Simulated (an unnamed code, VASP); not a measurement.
AlP in VASP and in the unnamed code

Contents of POSCAR:

```
AlP
1.0
    0.0000000000      2.7392607939      2.7392607939
    2.7392607939      0.0000000000      2.7392607939
    2.7392607939      2.7392607939      0.0000000000
Al P
1 1
Direct
    0.0000000000      0.0000000000      0.0000000000
    0.2500000000      0.2500000000      0.2500000000
```

INCAR.step1

```
PREC     = Accurate       # precision mode
ENCUT    = 400            # plane-wave cutoff, eV
EDIFF    = 1E-5           # SCF threshold, eV
ISMEAR   = 0              # smearing method
SIGMA    = 0.01           # smearing width, eV
LREAL    = F              # projectors in reciprocal space
LASPH    = T              # aspherical terms in the spheres
NELM     = 120            # most SCF steps
ALGO     = Normal         # electronic algorithm
ISIF     = 2              # what is computed and relaxed
LWAVE    = T              # write WAVECAR
GGA      = PE             # functional
NBANDS   = 11             # bands
GGA_COMPAT= F
```

The input INCAR.step2:

```
PREC     = Accurate       # precision mode
ENCUT    = 400            # plane-wave cutoff, eV
EDIFF    = 1E-6           # SCF threshold, eV
ISMEAR   = 0              # smearing method
SIGMA    = 0.01           # smearing width, eV
LREAL    = F              # projectors in reciprocal space
LASPH    = T              # aspherical terms in the spheres
NELM     = 120            # most SCF steps
ALGO     = Normal         # electronic algorithm
ISIF     = 2              # what is computed and relaxed
LWAVE    = F              # write WAVECAR
LCHARG   = T              # write CHGCAR
GGA      = PE             # functional
LHFCALC  = T              # exact exchange
HFSCREEN = 0.2079         # screening, 1/A
PRECFOCK = Normal       
LELF     = T              # ELF
LVHAR    = T            
ISTART   = 1            
NBANDS   = 11             # bands
GGA_COMPAT= F
```

KPOINTS

```
regular mesh
0
Gamma
  6 6 6
```

Input for the unnamed code:

```yaml
crystal:
  lattice:
    - [0.0, 2.7392607939, 2.7392607939]
    - [2.7392607939, 0.0, 2.7392607939]
    - [2.7392607939, 2.7392607939, 0.0]
  atoms:
    - { symbol: Al, position: [0.0, 0.0, 0.0] }
    - { symbol: P, position: [0.25, 0.25, 0.25] }
kpoints:
  mp_grid: { grid: [6, 6, 6] }
  band_path:
    path:
      - [0.0, 0.0, 0.0]
      - [-0.5, -0.5, 0.0]
      - [-0.375, -0.375, 0.25]
      - [-0.375, 0.0, 0.375]
      - [0.0, 0.0, 0.5]
      - [-0.5, -0.25, 0.25]
      - [0.0, 0.5, 0.5]
    npoints: 1
hamiltonian:
  xc: hse06
scf:
  occupations: { method: fixed }
  n_extra_bands: 4
output:
  forces: true
  stress: true
  eigenvalues: true
```

Alike in both runs: task single point; functional HSE06; k mesh 6 × 6 × 6; no spin polarisation.

```csv
,VASP,unnamed code
version,VASP 6.6.1,unnamed code
potentials or method,"VASP PAW PBE potentials, release 64 (Al, P)","plane waves, PAW"
plane-wave cutoff (eV),400,420
occupations,"gaussian, width 0.01 eV",fixed
valence electrons in the cell,8,8
```

The unnamed code gave:

```
gap on the k mesh at the Fermi level (eV) : 2.28
pressure (GPa)                            : -0.1
```

Problem. Which values does VASP return?

Solution. gap on the k mesh at the Fermi level (eV): 2.29; pressure (GPa): -0.4.

The unnamed code's warnings: stress exchange threshold loose, stress scf threshold loose.

Cost of the runs:

- unnamed code: 13 s of wall time on 4 threads of an Intel Xeon Platinum 8488C (Sapphire Rapids), started by `dft run input.yaml --threads 4 --pin off --max-ram 4608MiB --backend cpu --events-out ev --progress --plain --runs-dir out`.

Each time is that of a single run on a host shared with other jobs, which can slow it. A time includes anything else that the run computed. The unnamed code was a development build.
